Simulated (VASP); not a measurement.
# NdS5 (F-43m) in VASP: notebook, part 2 of 2

VASP 6.6.1.

**5. Single point, PBE**

This run uses another cell than the first one, of 18.32 Å³/atom, 0.995 times its volume.

File INCAR:

```
SYSTEM = NdS5
PREC = Accurate
ENCUT = 520
EDIFF = 1E-6
ISMEAR = 0
SIGMA = 0.1
LREAL = .FALSE.
LASPH = .TRUE.
NELM = 60
ALGO = Normal
ISIF = 2
LWAVE = .FALSE.
LCHARG = .FALSE.
GGA = PE
NBANDS = 31
```

File KPOINTS:

```
regular mesh
0
G
  8 8 8
  0 0 0
```

File POSCAR:

```
NdS5
1.0
    0.0000000000      3.8019396655      3.8019396655
    3.8019396655      0.0000000000      3.8019396655
    3.8019396655      3.8019396655      0.0000000000
Nd S
1 5
Direct
    0.0000000000      0.0000000000      0.0000000000
    0.7500000000      0.7500000000      0.7500000000
    0.8711821945      0.3762726018      0.3762726018
    0.3762726018      0.3762726018      0.3762726018
    0.3762726018      0.8711821945      0.3762726018
    0.3762726018      0.3762726018      0.8711821945
```

Potentials or basis: VASP PAW PBE potentials, release 64 (Nd, S).

On the command line:

```sh
> cat potpaw_PBE.64/Nd/POTCAR potpaw_PBE.64/S/POTCAR > POTCAR
> mpirun -np 1 vasp_std > vasp.out
```

OUTCAR:

```text
SYSTEM = NdS5
   PREC = Accurate
   ENCUT = 520
   EDIFF = 1E-6
   ISMEAR = 0
   LREAL = .FALSE.
   LASPH = .TRUE.
   NELM = 60
   ISIF = 2
   GGA = PE

 ion  position               nearest neighbor table
   1  0.000  0.000  0.000-   3 3.16   5 3.16   6 3.16   4 3.16   4 3.16   4 3.16   3 3.16   3 3.16
                             6 3.16   5 3.16   5 3.16   6 3.16
   2  0.750  0.750  0.750-
   3  0.871  0.376  0.376-   4 2.66   5 2.66   6 2.66   4 2.72   6 2.72   5 2.72   1 3.16   1 3.16
                             1 3.16
   4  0.376  0.376  0.376-   3 2.66   5 2.66   6 2.66   6 2.72   5 2.72   3 2.72   1 3.16   1 3.16
                             1 3.16
   5  0.376  0.871  0.376-   3 2.66   4 2.66   6 2.66   6 2.72   4 2.72   3 2.72   1 3.16   1 3.16
                             1 3.16
   6  0.376  0.376  0.871-   3 2.66   4 2.66   5 2.66   4 2.72   5 2.72   3 2.72   1 3.16   1 3.16
                             1 3.16

  LATTYP: Found a face centered cubic cell.
 ALAT       =     7.6038793310

  Lattice vectors:

 A1 = (   0.0000000000,   3.8019396655,   3.8019396655)
 A2 = (   3.8019396655,   0.0000000000,   3.8019396655)
 A3 = (   3.8019396655,   3.8019396655,   0.0000000000)

Analysis of symmetry for initial positions (statically):
=====================================================================
 Subroutine PRICEL returns:
 Original cell was already a primitive cell.

 Routine SETGRP: Setting up the symmetry group for a
 face centered cubic supercell.

 Subroutine GETGRP returns: Found 24 space group operations
 (whereof 24 operations were pure point group operations)
 out of a pool of 48 trial point group operations.

The static configuration has the point symmetry T_d .

Analysis of symmetry for dynamics (positions and initial velocities):
=====================================================================
 Subroutine PRICEL returns:
[... 138 lines left out ...]
  volume/ion in A,a.u.               =      18.32       123.62
  Fermi-wavevector in a.u.,A,eV,Ry     =   1.206546  2.280041 19.806721  1.455753
  Thomas-Fermi vector in A             =   2.342210
   LORBIT       =      0    0 simple, 1 ext, 2 COOP (PROOUT), +10 PAW based schemes
   GGA     = PE    functional components
   LHFCALC =     F    Hartree Fock is set to
   AEXX    =    0.0000 exact exchange contribution
   IVDW    =     0    specifies the selected vdW correction
   LEPSILON=     F    determine dielectric tensor
   LRPA    =     F    only Hartree local field effects (RPA)
 non-spin polarized calculation
 Gauss-broadening in eV      SIGMA  =   0.10
  energy-cutoff  :      520.00
  volume of cell :      109.91
 maximum number of plane-waves:      2996
   NGX = 19   NGY = 19   NGZ = 19

 number of electron      44.0000006 magnetization

 Free energy of the ion-electron system (eV)
  ---------------------------------------------------
  ext. energy  EPLUGINS =         0.00000000
  ---------------------------------------------------
  free energy    TOTEN  =       -26.12445567 eV

  energy without entropy =      -26.04697184  energy(sigma->0) =      -26.08571376

 E-fermi :   6.7022     XC(G=0): -10.8993

 val. band max:        6.6709386313   @ k =   0.5000   0.0000   0.0000
 cond. band min:       6.7302573551   @ k =  -0.2500   0.5000   0.2500
 fundamental gap:      0.0593187239
 Fermi energy:         6.7022178018

 k-point     1 :       0.0000    0.0000    0.0000
  band No.  band energies     occupation
      1     -30.2324      2.00000
      2     -11.4687      2.00000
      3     -11.4687      2.00000
      4     -11.4687      2.00000
      5      -9.3144      2.00000
      6      -5.0222      2.00000
[... 805 lines left out ...]
     30       7.9278      0.00000
     31       8.2204      0.00000

 [... further k-points ...]

------------------------ aborting loop because EDIFF is reached ----------------------------------------

  FORCE on cell =-STRESS in cart. coord.  units (eV):
  Direction    XX          YY          ZZ          XY          YZ          ZX
  --------------------------------------------------------------------------------------
  -------------------------------------------------------------------------------------
  Total       -2.9322617     -2.9322617     -2.9322617      0.0000000     -0.0000000      0.0000000
  in kB      -42.7432612    -42.7432612    -42.7432612      0.0000000     -0.0000000      0.0000000
  external PRESSURE =     -42.7432612 kB  Pullay stress =       0.0000000 kB

 VOLUME and BASIS-vectors are now :
 -----------------------------------------------------------------------------
  energy-cutoff  :      520.00
  volume of cell :      109.91
      direct lattice vectors                 reciprocal lattice vectors
     0.000000000  3.801939665  3.801939665    -0.131511819  0.131511819  0.131511819
     3.801939665  0.000000000  3.801939665     0.131511819 -0.131511819  0.131511819
     3.801939665  3.801939665  0.000000000     0.131511819  0.131511819 -0.131511819

 POSITION                                       TOTAL-FORCE (eV/Angst)
 -----------------------------------------------------------------------------------
      0.00000      0.00000      0.00000         0.000000      0.000000      0.000000
      5.70291      5.70291      5.70291         0.000000      0.000000      0.000000
      2.86113      4.74275      4.74275        -0.162376      0.162376      0.162376
      2.86113      2.86113      2.86113        -0.162376     -0.162376     -0.162376
      4.74275      2.86113      4.74275         0.162376     -0.162376      0.162376
      4.74275      4.74275      2.86113         0.162376      0.162376     -0.162376
 -----------------------------------------------------------------------------------
    total drift:                                0.000000      0.000000      0.000000

  FREE ENERGIE OF THE ION-ELECTRON SYSTEM (eV)
  ---------------------------------------------------
  free  energy   TOTEN  =       -26.1244556745 eV

  energy  without entropy=      -26.0469718405  energy(sigma->0) =      -26.08571376
```

stdout:

```text
POSCAR found type information on POSCAR NdS
 POSCAR found :  2 types and       6 ions
 scaLAPACK will be used
 LDA part: xc-table for (Slater+PW92), standard interpolation
 POSCAR, INCAR and KPOINTS ok, starting setup
 FFT: planning ... GRIDC
 FFT: planning ... GRID_SOFT
 FFT: planning ... GRID
 WAVECAR not read
 entering main loop
```

It took 6.3 min on 1 thread of Intel Xeon Platinum 8559C (Emerald Rapids), shared host; peak memory 0.29 GiB.

What came out:

```
Free energy            : -26.1245 eV
Pressure               : -4.3 GPa
Largest force          : 0.281 eV/Å
Band gap on the k mesh : zero (band 22 reaches 6.87 eV, above the bottom of band 23 at 6.73 eV)
```

Forces on the atoms (eV/Å):
```
Nd   0.000  0.000  0.000
S    0.000  0.000  0.000
S   -0.162  0.162  0.162
S   -0.162 -0.162 -0.162
S    0.162 -0.162  0.162
S    0.162  0.162 -0.162
```

Caveat: spin-orbit coupling is left out, which moves the levels of the heavy elements; the run has no spin polarisation; without U or exact exchange the f levels are misplaced, which can close gaps and shift moments and volumes.

**6. Summary**

| task | cell | k mesh | cutoff (eV) | gap on the mesh (eV) | pressure (GPa) | largest force (eV/Å) |
| --- | --- | --- | --- | --- | --- | --- |
| single point | a = 5.386 Å, angles 60.0°, 6 atoms | 4 × 4 × 4 | 520 | none | -4.1 | 0.27 |
| single point | a = 5.794 Å, angles 60.0°, 6 atoms | 4 × 4 × 4 | 520 | none | -12.3 | 0.13 |
| relaxation of cell and atoms | relaxed from a = 5.794 Å, angles 60.0°, 6 atoms | 4 × 4 × 4 | 600 | none | 0.2 | 0.02 |
| single point | a = 5.377 Å, angles 60.0°, 6 atoms | 8 × 8 × 8 | 520 | none | -4.3 | 0.28 |

Alike in all rows: level PBE; potentials or basis VASP PAW PBE potentials, release 64 (Nd, S); no spin polarisation; smearing gaussian 0.1 eV.

Caveats: spin-orbit coupling is left out, which moves the levels of the heavy elements; the run has no spin polarisation; without U or exact exchange the f levels are misplaced, which can close gaps and shift moments and volumes; the electronic state changed during the relaxation (some runs); the volume moved by over 15 % at a fixed basis, so the end points are rough (some runs).

Absolute energies hang on the potentials; compare differences alone.
